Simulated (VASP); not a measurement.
Here is a VASP 6.6.1 calculation.

The input INCAR:

```
SYSTEM = GaN
PREC = Accurate ; ENCUT = 520
EDIFF = 1E-6 ; ISMEAR = 0
SIGMA = 0.05 ; LREAL = .FALSE.
LASPH = .TRUE. ; NELM = 60
ALGO = Normal ; ISIF = 2
LWAVE = .FALSE. ; LCHARG = .FALSE.
GGA = PS ; NBANDS = 16
```

The input KPOINTS:

```
Automatic mesh
0
G
  10 10 10
  0 0 0
```

POSCAR

```
GaN
1.0
    0.0000000000      2.2535006075      2.2535006075
    2.2535006075      0.0000000000      2.2535006075
    2.2535006075      2.2535006075      0.0000000000
Ga N
1 1
Direct
   -0.0665631061     -0.0665631061      0.0194958824
    0.7500000000      0.7500000000      0.7500000000
```

Potentials or basis: VASP PAW PBE potentials, release 64 (Ga_d, N).

Command:

```console
$ cat potpaw_PBE.64/Ga_d/POTCAR potpaw_PBE.64/N/POTCAR > POTCAR
$ mpirun -np 1 vasp_std > vasp.out
```

Predict the pressure.

13.0 GPa.

What does it give for the largest force?

6.782 eV/Å.

What does it give for the band gap on the k mesh?

1.42 eV, direct.

Forces in eV/Å, atoms in the order of the input:
```
Ga   3.728  3.728  4.265
N   -3.728 -3.728 -4.265
```

Caveat: the cell differs from its parent crystal (atom 1 (Ga) moved by (-0.150, -0.300) A along [1 1 0] and z); the PAW data sets were made with another functional, which shifts forces and pressure a little.

Time and hardware: the PBEsol single point behind this (2 atoms in its input) took 35 s of wall time on one MPI rank of Intel Xeon 6975P-C (Granite Rapids). The host was shared with other jobs, which can slow a run.
